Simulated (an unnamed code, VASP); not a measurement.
**One calculation of TiSi2, two programs**

Contents of INCAR:

```
SYSTEM = TiSi2
PREC = Accurate ; ENCUT = 520
EDIFF = 1E-8 ; ISMEAR = -1
SIGMA = 0.08 ; LREAL = .False.
LASPH = .True. ; NELM = 100
ALGO = Normal ; ISIF = 2
LWAVE = .False. ; LCHARG = .False.
GGA = PS ; LEFG = .True.
NBANDS = 29
```

KPOINTS

```
Automatic mesh
0
Gamma
  8 8 8
  0 0 0
```

Contents of POSCAR:

```
TiSi2
1.0
    0.0000000000      4.1042273219      4.2472473852
    2.3785183350      0.0000000000      4.2472473852
    2.3785183350      4.1042273219      0.0000000000
Ti Si
2 4
Direct
    0.7500000000      0.7500000000      0.7500000000
    0.5000000000      0.5000000000      0.5000000000
    0.0830000000      0.4170000000      0.0830000000
    0.4170000000      0.0830000000      0.4170000000
    0.1670000000      0.8330000000      0.1670000000
    0.8330000000      0.1670000000      0.8330000000
```

Input for the unnamed code:

```yaml
crystal:
  lattice:
    - [0.0, 4.1042273219, 4.2472473852]
    - [2.378518335, 0.0, 4.2472473852]
    - [2.378518335, 4.1042273219, 0.0]
  atoms:
    - { symbol: Ti, position: [0.75, 0.75, 0.75] }
    - { symbol: Ti, position: [0.5, 0.5, 0.5] }
    - { symbol: Si, position: [0.083, 0.417, 0.083] }
    - { symbol: Si, position: [0.417, 0.083, 0.417] }
    - { symbol: Si, position: [0.167, 0.833, 0.167] }
    - { symbol: Si, position: [0.833, 0.167, 0.833] }
kpoints:
  mp_grid: { grid: [8, 8, 8] }
scf:
  occupations: { method: fermi_dirac, width: 0.08 }
hamiltonian:
  xc: pbesol
  pseudopotentials: { kind: all_electron, datasets: crystal }
output:
  forces: true
  stress: true
  eigenvalues: true
  efg: { contact_densities: true }
```

Change from the starting cell: volume scaled by 0.99, crystal datasets.

Alike in both runs: task electric field gradients; functional PBEsol; k mesh 8 × 8 × 8; occupations fermi-dirac, width 0.08 eV; no spin polarisation.

|  | VASP | unnamed code |
| --- | --- | --- |
| version | VASP 6.6.1 | unnamed code |
| potentials or method | VASP PAW PBE potentials, release 64 (Ti_sv, Si), cutoff 520 eV | all-electron PAW with datasets made for the crystal, scalar-relativistic |

VASP gave:

| Quantity | Value |
| --- | --- |
| pressure (GPa) | -0.1 |
| traceless stress, the component that is largest in VASP (GPa) | -0.58 |
| rms of the force components (eV/Å) | 0.083 |
| size of Vzz on the site where it differs most (V/Å²) | 10.0 |

Problem. Estimate the unnamed code's values.

Solution. Pressure (GPa): -0.2; traceless stress, the component that is largest in VASP (GPa): -0.54; rms of the force components (eV/Å): 0.083; size of Vzz on the site where it differs most (V/Å²): 11.0.

VASP's potentials were made for PBE, not for PBEsol. Atom by atom the forces differ by 0.000 eV/Å (rms over components). The unnamed code ran all-electron here, and VASP with PAW potentials.

Cost of the runs:

|  | unnamed code | VASP |
| --- | --- | --- |
| wall time | 21 s | not given |
| run on | 2 threads | 1 core |
| processor | Arm Neoverse V1 | Intel Xeon 6975P-C (Granite Rapids) |
| launch command | `dft run input.yaml --threads 2 --pin off --max-ram 8192MiB --backend cpu --events-out ev --progress --plain --runs-dir out` | `mpirun -np 1 vasp_std > vasp.out` |

Each run was timed once on a shared host, so it is rough. A time includes anything else that the run computed. The unnamed code was a development build.
